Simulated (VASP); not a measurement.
# Al2Cu: single point with PBE

Crystal: Al2Cu.

```
Al Cu
1.0
    -2.93540    2.93540    2.36837
     2.93540   -2.93540    2.36837
     2.93540    2.93540   -2.36837
Al Cu
4 2
Direct
  0.15872 0.65872 0.81744
  0.65872 0.84128 0.50000
  0.84128 0.34128 0.18256
  0.34128 0.15872 0.50000
  0.75000 0.75000 0.00000
  0.25000 0.25000 0.00000
```

This cell differs from its parent crystal: strain -0.030 along x and y, -0.030 along z.

```yaml
Program: VASP 6.6.1
Task: single point
Functional: PBE
Potentials_or_basis: VASP PAW PBE potentials, release 64 (Al, Cu)
Cutoff: 520 eV
k_mesh: 12 × 12 × 12
Occupations: gaussian, width 0.15 eV
Spin: no spin polarisation
```

The pressure is 11.5 GPa. The largest force is 0.081 eV/Å and the band gap on the k mesh is zero (bands 17 and 18 overlap by 4.58 eV).

Forces in eV/Å, atoms in the order of the input:
```
Al  -0.057 -0.057  0.000
Al   0.057 -0.057  0.000
Al   0.057  0.057  0.000
Al  -0.057  0.057  0.000
Cu   0.000  0.000  0.000
Cu   0.000  0.000  0.000
```

Stress tensor (GPa, compression positive):
```
11.65  0.00  0.00
 0.00 11.65  0.00
 0.00  0.00 11.08
```

Levels at points of the mesh, in eV from the Fermi level:
```csv
k point,band 15,band 16,band 17,band 18,band 19,band 20
"(0.00, 0.00, 0.00)",-1.53,-1.38,-1.38,-0.94,-0.05,-0.04
"(0.50, 0.00, 0.00)",-2.75,-2.75,0.25,0.25,4.26,4.26
"(0.50, 0.50, 0.00)",-1.61,-1.44,-0.83,-0.69,0.89,1.42
"(0.50, 0.50, 0.50)",-3.47,-1.92,2.69,2.98,2.98,3.51
```

Wall time 14 min on 1 thread of Intel Xeon 8259CL, on a shared host, peak memory 0.42 GiB.

Caveat: the cell differs from its parent crystal (strain -0.030 along x and y, -0.030 along z); the cell stands under pressure.
